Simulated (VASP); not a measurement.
# NbCd3 (P1) in VASP: further runs

Runs on NbCd3. Level: PBEsol. Tasks: single point.

Everything below comes from runs of VASP 6.6.1. Logs are shortened: lines on timing, memory, paths and dates and some standing lists are left out, and cuts for length are marked.

## 1. The cell of the first run

The typed cell holds 4 atoms: a = 4.215 Å, b = 4.215 Å, c = 4.215 Å, α = 90.00°, β = 90.00°, γ = 90.00°.

## 2. Single point, PBEsol

INCAR reads:

```
SYSTEM = NbCd3
ALGO = Normal
EDIFF = 1E-6
ENCUT = 520
GGA = PS
ISIF = 2
ISMEAR = -1
LASPH = .TRUE.
LCHARG = .FALSE.
LREAL = .FALSE.
LWAVE = .FALSE.
NBANDS = 32
NELM = 100
PREC = Accurate
SIGMA = 0.08
```

KPOINTS reads:

```
k-points
0
G
  5 5 5
  0 0 0
```

POSCAR reads:

```
NbCd3
1.0
    4.2150000000      0.0000000000      0.0000000000
    0.0000000000      4.2150000000      0.0000000000
    0.0000000000      0.0000000000      4.2150000000
Nb Cd
1 3
Direct
   -0.0093217082      0.0177345196      0.0113857651
   -0.0017881376      0.4910666667      0.5045959668
    0.4966064057     -0.0000047450      0.4958116251
    0.5045983393      0.4952870700     -0.0081516014
```

Potentials or basis: VASP PAW PBE potentials, release 64 (Nb_sv, Cd).

Launch:

```console
$ cat potpaw_PBE.64/Nb_sv/POTCAR potpaw_PBE.64/Cd/POTCAR > POTCAR
$ mpirun -np 1 vasp_std > vasp.out
```

OUTCAR:

```text
SYSTEM = NbCd3
   EDIFF = 1E-6
   ENCUT = 520
   GGA = PS
   ISIF = 2
   ISMEAR = -1
   LASPH = .TRUE.
   LREAL = .FALSE.
   NELM = 100
   PREC = Accurate

 ion  position               nearest neighbor table
   1  0.991  0.018  0.011-   4 2.87   2 2.88   3 2.92   2 2.92   3 2.95   4 2.96   4 3.01   3 3.01
                             2 3.04   3 3.05   2 3.08   4 3.09
   2  0.998  0.491  0.505-   1 2.88   1 2.92   4 2.92   3 2.95   3 2.96   4 2.96   4 3.00   3 3.00
                             3 3.01   4 3.04   1 3.04   1 3.08
   3  0.497  1.000  0.496-   1 2.92   2 2.95   1 2.95   4 2.95   2 2.96   4 2.98   4 2.98   2 3.00
                             4 3.01   1 3.01   2 3.01   1 3.05
   4  0.505  0.495  0.992-   1 2.87   2 2.92   3 2.95   1 2.96   2 2.96   3 2.98   3 2.98   2 3.00
                             3 3.01   1 3.01   2 3.04   1 3.09

  LATTYP: Found a simple cubic cell.
 ALAT       =     4.2150000000

  Lattice vectors:

 A1 = (   4.2150000000,   0.0000000000,   0.0000000000)
 A2 = (   0.0000000000,   4.2150000000,   0.0000000000)
 A3 = (   0.0000000000,   0.0000000000,   4.2150000000)

Analysis of symmetry for initial positions (statically):
=====================================================================
 Subroutine PRICEL returns:
 Original cell was already a primitive cell.

 Routine SETGRP: Setting up the symmetry group for a
 simple cubic supercell.

 Subroutine GETGRP returns: Found  1 space group operations
 (whereof  1 operations were pure point group operations)
 out of a pool of 48 trial point group operations.

The static configuration has the point symmetry C_1 .

Analysis of symmetry for dynamics (positions and initial velocities):
=====================================================================
 Subroutine PRICEL returns:
 Original cell was already a primitive cell.

 Routine SETGRP: Setting up the symmetry group for a
 simple cubic supercell.

 Subroutine GETGRP returns: Found  1 space group operations
 (whereof  1 operations were pure point group operations)
 out of a pool of 48 trial point group operations.

The dynamic configuration has the point symmetry C_1 .

 Subroutine INISYM returns: Found  1 space group operations
 (whereof  1 operations are pure point group operations),
 and found     1 'primitive' translations

----------------------------------------------------------------------------------------

                                     Primitive cell

  volume of cell :      74.8846

  direct lattice vectors                    reciprocal lattice vectors
     4.215000000  0.000000000  0.000000000     0.237247924  0.000000000  0.000000000
     0.000000000  4.215000000  0.000000000     0.000000000  0.237247924  0.000000000
     0.000000000  0.000000000  4.215000000     0.000000000  0.000000000  0.237247924

  length of vectors
     4.215000000  4.215000000  4.215000000     0.237247924  0.237247924  0.237247924

  position of ions in fractional coordinates (direct lattice)
     0.990678292  0.017734520  0.011385765
     0.998211862  0.491066667  0.504595967
     0.496606406  0.999995255  0.495811625
     0.504598339  0.495287070  0.991848399

  ion indices of the primitive-cell ions
   primitive index   ion index
                 1           1
                 2           2
                 3           3
                 4           4

----------------------------------------------------------------------------------------

 KPOINTS: k-points

Automatic generation of k-mesh.
 Grid dimensions read from file:
 generate k-points for:    5    5    5

 Generating k-lattice:

  Cartesian coordinates                     Fractional coordinates (reciprocal lattice)
     0.047449585  0.000000000  0.000000000     0.200000000  0.000000000  0.000000000
     0.000000000  0.047449585  0.000000000     0.000000000  0.200000000  0.000000000
     0.000000000  0.000000000  0.047449585     0.000000000  0.000000000  0.200000000

  Length of vectors
     0.047449585  0.047449585  0.047449585

  Shift w.r.t. Gamma in fractional coordinates (k-lattice)
     0.000000000  0.000000000  0.000000000

 Subroutine IBZKPT returns following result:
 ===========================================

 Found     63 irreducible k-points:

 Following reciprocal coordinates:
            Coordinates               Weight
  0.000000  0.000000  0.000000      1.000000
  0.200000  0.000000  0.000000      2.000000
  0.000000  0.200000  0.000000      2.000000
  0.000000  0.000000  0.200000      2.000000
  0.400000  0.000000  0.000000      2.000000
  0.000000  0.400000  0.000000      2.000000
[... 16 lines left out ...]
  0.000000 -0.200000  0.400000      2.000000
  0.400000 -0.200000  0.000000      2.000000
 [... further k-points ...]
   k-points           NKPTS =     63   k-points in BZ     NKDIM =     63   number of bands    NBANDS=     32
   number of dos      NEDOS =    301   number of ions     NIONS =      4
   total plane-waves  NPLWV =  32768
   dimension x,y,z NGX =    32 NGY =   32 NGZ =   32
   dimension x,y,z NGXF=    64 NGYF=   64 NGZF=   64
   ions per type =               1   3
   NGX,Y,Z   is equivalent  to a cutoff of  12.62, 12.62, 12.62 a.u.
   NGXF,Y,Z  is equivalent  to a cutoff of  25.24, 25.24, 25.24 a.u.
 SYSTEM =  NbCd3
   PREC   = accura    normal or accurate (medium, high low for compatibility)
   ISTART =      0    job   : 0-new  1-cont  2-samecut
   ICHARG =      2    charge: 1-file 2-atom 10-const
   ISPIN  =      1    spin polarized calculation?
   LNONCOLLINEAR =      F non collinear calculations
   LSORBIT =      F    spin-orbit coupling
   LASPH  =      T    aspherical Exc in radial PAW
   ENCUT  =  520.0 eV  38.22 Ry    6.18 a.u.   7.84  7.84  7.84*2*pi/ulx,y,z
   NELM   =    100;   NELMIN=  2; NELMDL= -5     # of ELM steps
   EDIFF  = 0.1E-05   stopping-criterion for ELM
   LREAL  =      F    real-space projection
   EDIFFG = 0.1E-04   stopping-criterion for IOM
   NSW    =      0    number of steps for IOM
   IBRION =     -1    ionic relax: 0-MD 1-quasi-New 2-CG
   NFREE  =      0    steps in history (QN), initial steepest desc. (CG)
   ISIF   =      2    stress and relaxation
   ISYM   =      2    0-nonsym 1-usesym 2-fastsym
   POTIM  = 0.5000    time-step for ionic-motion
   TEBEG  =    0.0;   TEEND  =   0.0 temperature during run
   PSTRESS=    0.0 pullay stress
   NELECT =      49.0000    total number of electrons
   NUPDOWN=      -1.0000    fix difference up-down
   EMIN   =  10.00;   EMAX   =-10.00  energy-range for DOS
   EFERMI =   0.00;   METHOD = LEGACY
   ISMEAR =    -1;   SIGMA  =   0.08  broadening in eV -4-tet -1-fermi 0-gaus
   EFERMI_NEDOS =   21; number of points for ismear=-14 and -15
   IALGO  =     38    algorithm
   IMIX   =      4    mixing-type and parameters
     AMIX     =   0.40;   BMIX     =  1.00
     AMIX_MAG =   1.60;   BMIX_MAG =  1.00
  volume/ion in A,a.u.               =      18.72       126.34
  Fermi-wavevector in a.u.,A,eV,Ry     =   1.421268  2.685807 27.483802  2.020002
  Thomas-Fermi vector in A             =   2.542096
   LORBIT       =      0    0 simple, 1 ext, 2 COOP (PROOUT), +10 PAW based schemes
   GGA     = PS    functional components
   LHFCALC =     F    Hartree Fock is set to
   AEXX    =    0.0000 exact exchange contribution
   IVDW    =     0    specifies the selected vdW correction
   LEPSILON=     F    determine dielectric tensor
   LRPA    =     F    only Hartree local field effects (RPA)
 non-spin polarized calculation
  energy-cutoff  :      520.00
  volume of cell :       74.88
 maximum number of plane-waves:      2030
   NGX = 15   NGY = 15   NGZ = 15

 number of electron      48.9999997 magnetization

 Free energy of the ion-electron system (eV)
  ---------------------------------------------------
  ext. energy  EPLUGINS =         0.00000000
  ---------------------------------------------------
  free energy    TOTEN  =       -14.04552112 eV

  energy without entropy =      -13.98726980  energy(sigma->0) =      -14.01639546

 E-fermi :   4.9766     XC(G=0): -12.1184

 val. band max:        4.9553545443   @ k =  -0.2000  -0.2000   0.2000
 cond. band min:       5.2749504176   @ k =   0.0000   0.0000   0.0000
 fundamental gap:      0.3195958733
 Fermi energy:         4.9766245833

 k-point     1 :       0.0000    0.0000    0.0000
  band No.  band energies     occupation
      1     -49.7017      2.00000
      2     -25.7945      2.00000
      3     -25.7916      2.00000
      4     -25.7915      2.00000
      5      -4.5876      2.00000
      6      -4.3591      2.00000
[... 24 lines left out ...]
     31      11.0058      0.00000
     32      12.7195      0.00000

 k-point     2 :       0.2000    0.0000    0.0000
  band No.  band energies     occupation
      1     -49.7015      2.00000
      2     -25.8002      2.00000
      3     -25.7942      2.00000
      4     -25.7920      2.00000
      5      -4.4456      2.00000
      6      -4.3002      2.00000
[... 24 lines left out ...]
     31      12.6577      0.00000
     32      12.7216      0.00000

 k-point     3 :       0.0000    0.2000    0.0000
  band No.  band energies     occupation
      1     -49.7015      2.00000
      2     -25.8018      2.00000
      3     -25.7927      2.00000
      4     -25.7919      2.00000
      5      -4.4458      2.00000
      6      -4.3049      2.00000
[... 24 lines left out ...]
     31      12.6987      0.00000
     32      12.7272      0.00000

 k-point     4 :       0.0000    0.0000    0.2000
  band No.  band energies     occupation
      1     -49.7015      2.00000
      2     -25.8006      2.00000
      3     -25.7941      2.00000
      4     -25.7918      2.00000
      5      -4.4454      2.00000
      6      -4.3003      2.00000
[... 654 lines left out ...]
     31      11.5657      0.00000
     32      12.4662      0.00000

 k-point    23 :       0.0000   -0.2000    0.4000
  band No.  band energies     occupation
      1     -49.7008      2.00000
      2     -25.8123      2.00000
      3     -25.8011      2.00000
      4     -25.7930      2.00000
      5      -4.1006      2.00000
      6      -4.0748      2.00000
[... 24 lines left out ...]
     31      11.5583      0.00000
     32      12.4985      0.00000

 k-point    24 :       0.4000   -0.2000    0.0000
  band No.  band energies     occupation
      1     -49.7008      2.00000
      2     -25.8122      2.00000
      3     -25.8009      2.00000
      4     -25.7933      2.00000
      5      -4.1053      2.00000
      6      -4.0675      2.00000
[... 24 lines left out ...]
     31      11.5788      0.00000
     32      12.5099      0.00000

 [... further k-points ...]

------------------------ aborting loop because EDIFF is reached ----------------------------------------

  FORCE on cell =-STRESS in cart. coord.  units (eV):
  Direction    XX          YY          ZZ          XY          YZ          ZX
  --------------------------------------------------------------------------------------
  -------------------------------------------------------------------------------------
  Total        1.2229936      1.1404751      1.2141544     -0.1163728      0.0455718     -0.0415047
  in kB       26.1662829     24.4007763     25.9771660     -2.4898274      0.9750214     -0.8880047
  external PRESSURE =      25.5147417 kB  Pullay stress =       0.0000000 kB

 VOLUME and BASIS-vectors are now :
 -----------------------------------------------------------------------------
  energy-cutoff  :      520.00
  volume of cell :       74.88
      direct lattice vectors                 reciprocal lattice vectors
     4.215000000  0.000000000  0.000000000     0.237247924  0.000000000  0.000000000
     0.000000000  4.215000000  0.000000000     0.000000000  0.237247924  0.000000000
     0.000000000  0.000000000  4.215000000     0.000000000  0.000000000  0.237247924

 POSITION                                       TOTAL-FORCE (eV/Angst)
 -----------------------------------------------------------------------------------
      4.17571      0.07475      0.04799         0.371483     -0.902680     -0.423564
      4.20746      2.06985      2.12687         0.048477      0.564096      0.015789
      2.09320      4.21498      2.08985        -0.119403     -0.136854      0.199532
      2.12688      2.08764      4.18064        -0.300558      0.475438      0.208243
 -----------------------------------------------------------------------------------
    total drift:                                0.000006      0.000551      0.000101

  FREE ENERGIE OF THE ION-ELECTRON SYSTEM (eV)
  ---------------------------------------------------
  free  energy   TOTEN  =       -14.0455211221 eV

  energy  without entropy=      -13.9872698021  energy(sigma->0) =      -14.01639546
```

Run time: 58 s. Hardware: 1 thread of Intel Xeon Platinum 8488C (Sapphire Rapids), shared host; peak memory 0.25 GiB.

Results:

```yaml
Free_energy: -14.0455 eV
Pressure: 2.6 GPa
Largest_force: 1.064 eV/Å
Band_gap_on_the_k_mesh: zero (an odd number of electrons rules out a gap without spin polarisation)
```

Forces on the atoms (eV/Å):
```
Nb   0.371 -0.903 -0.424
Cd   0.048  0.564  0.016
Cd  -0.119 -0.137  0.200
Cd  -0.301  0.475  0.208
```

Caveat: the PAW data sets were made with another functional, which shifts forces and pressure a little.

## 3. Single point, PBEsol

INCAR reads:

```
SYSTEM = NbCd3
PREC     = Accurate       ! precision mode
ENCUT    = 520            ! plane-wave cutoff, eV
EDIFF    = 1E-7           ! SCF threshold, eV
ISMEAR   = -1             ! smearing method
SIGMA    = 0.08           ! smearing width, eV
LREAL    = .False.        ! projectors in reciprocal space
LASPH    = .True.         ! aspherical terms in the spheres
NELM     = 60             ! most SCF steps
ALGO     = Normal         ! electronic algorithm
ISIF     = 2              ! what is computed and relaxed
LWAVE    = .False.        ! write WAVECAR
LCHARG   = .False.        ! write CHGCAR
GGA      = PS             ! functional
NBANDS   = 32             ! bands
```

KPOINTS reads:

```
regular mesh
0
Gamma
  5 5 5
  0 0 0
```

POSCAR reads:

```
NbCd3
1.0
    4.2150000000      0.0000000000      0.0000000000
    0.0000000000      4.2150000000      0.0000000000
    0.0000000000      0.0000000000      4.2150000000
Nb Cd
1 3
Direct
   -0.0149397390      0.0287658363      0.0193271649
   -0.0074669039      0.4824621590      0.5119591934
    0.4931266904     -0.0005236062      0.4897900356
    0.5125005931      0.4974265718     -0.0168469751
```

Potentials or basis: VASP PAW PBE potentials, release 64 (Nb_sv, Cd).

Launch:

```console
$ cat potpaw_PBE.64/Nb_sv/POTCAR potpaw_PBE.64/Cd/POTCAR > POTCAR
$ mpirun -np 1 vasp_std > vasp.out
```

OUTCAR:

```text
SYSTEM = NbCd3
   PREC = Accurate
   ENCUT = 520
   EDIFF = 1E-7
   ISMEAR = -1
   LREAL = .False.
   LASPH = .True.
   NELM = 60
   ISIF = 2
   GGA = PS

 ion  position               nearest neighbor table
   1  0.985  0.029  0.019-   4 2.81   2 2.82   2 2.87   3 2.87   3 2.92   4 2.98   4 3.00   3 3.05
                             3 3.10   2 3.10   2 3.14   4 3.16
   2  0.993  0.482  0.512-   1 2.82   4 2.84   1 2.87   3 2.93   3 2.93   4 2.96   4 3.01   3 3.03
                             3 3.03   1 3.10   4 3.13   1 3.14
[... 1043 lines left out ...]
  Direction    XX          YY          ZZ          XY          YZ          ZX
  --------------------------------------------------------------------------------------
  -------------------------------------------------------------------------------------
  Total        1.7435002      1.4749711      1.7857033     -0.3332039      0.0665016     -0.1952386
  in kB       37.3026629     31.5574101     38.2056110     -7.1289895      1.4228193     -4.1771822
  external PRESSURE =      35.6885613 kB  Pullay stress =       0.0000000 kB

 VOLUME and BASIS-vectors are now :
 -----------------------------------------------------------------------------
  energy-cutoff  :      520.00
  volume of cell :       74.88
      direct lattice vectors                 reciprocal lattice vectors
     4.215000000  0.000000000  0.000000000     0.237247924  0.000000000  0.000000000
     0.000000000  4.215000000  0.000000000     0.000000000  0.237247924  0.000000000
     0.000000000  0.000000000  4.215000000     0.000000000  0.000000000  0.237247924

 POSITION                                       TOTAL-FORCE (eV/Angst)
 -----------------------------------------------------------------------------------
      4.15203      0.12125      0.08146         0.679306     -1.449679     -0.705417
      4.18353      2.03358      2.15791         0.246657      0.975262     -0.104464
      2.07853      4.21279      2.06447        -0.231294     -0.189762      0.367833
      2.16019      2.09665      4.14399        -0.694670      0.664180      0.442047
 -----------------------------------------------------------------------------------
    total drift:                                0.000568      0.001046      0.000353

  FREE ENERGIE OF THE ION-ELECTRON SYSTEM (eV)
  ---------------------------------------------------
  free  energy   TOTEN  =       -13.8995421550 eV

  energy  without entropy=      -13.8416699779  energy(sigma->0) =      -13.87060607
```

OSZICAR:

```text
N       E                     dE             d eps       ncg     rms          rms(c)
DAV:   1     0.464285538001E+03    0.46429E+03   -0.25934E+04  4032   0.158E+03
DAV:   2     0.458100132274E+01   -0.45970E+03   -0.44499E+03  4384   0.492E+02
DAV:   3    -0.140817232385E+02   -0.18663E+02   -0.18136E+02  5992   0.962E+01
DAV:   4    -0.148313543149E+02   -0.74963E+00   -0.74521E+00  5688   0.153E+01
DAV:   5    -0.148445730078E+02   -0.13219E-01   -0.13213E-01  5712   0.188E+00    0.102E+01
DAV:   6    -0.140148160552E+02    0.82976E+00   -0.20313E+00  5184   0.128E+01    0.630E+00
DAV:   7    -0.139185077518E+02    0.96308E-01   -0.26055E-01  4976   0.372E+00    0.384E+00
DAV:   8    -0.139024905397E+02    0.16017E-01   -0.75869E-02  5280   0.226E+00    0.779E-01
DAV:   9    -0.138995379302E+02    0.29526E-02   -0.83993E-03  5584   0.687E-01    0.206E-01
DAV:  10    -0.138995368418E+02    0.10883E-05   -0.84887E-04  4448   0.211E-01    0.466E-02
DAV:  11    -0.138995403188E+02   -0.34770E-05   -0.46547E-05  5424   0.568E-02    0.116E-02
DAV:  12    -0.138995419411E+02   -0.16223E-05   -0.52449E-06  5040   0.188E-02    0.733E-03
DAV:  13    -0.138995420732E+02   -0.13213E-06   -0.51768E-07  5360   0.533E-03    0.226E-03
DAV:  14    -0.138995421957E+02   -0.12245E-06   -0.31899E-08  2776   0.163E-03    0.453E-04
DAV:  15    -0.138995421550E+02    0.40681E-07   -0.60123E-09  2496   0.688E-04
   1 F= -.13899542E+02 E0= -.13870606E+02  d E =-.578722E-01
```

Wall time 82 s (1 thread of Intel Xeon Platinum 8488C (Sapphire Rapids), shared host); peak memory 0.25 GiB.

Results:

- Free energy: -13.8995 eV
- Pressure: 3.6 GPa
- Largest force: 1.749 eV/Å
- Band gap on the k mesh: zero (an odd number of electrons rules out a gap without spin polarisation)

Forces on the atoms (eV/Å):
```
Nb   0.679 -1.450 -0.705
Cd   0.247  0.975 -0.104
Cd  -0.231 -0.190  0.368
Cd  -0.695  0.664  0.442
```

Caveat: the cell stands under pressure; the PAW data sets were made with another functional, which shifts forces and pressure a little.
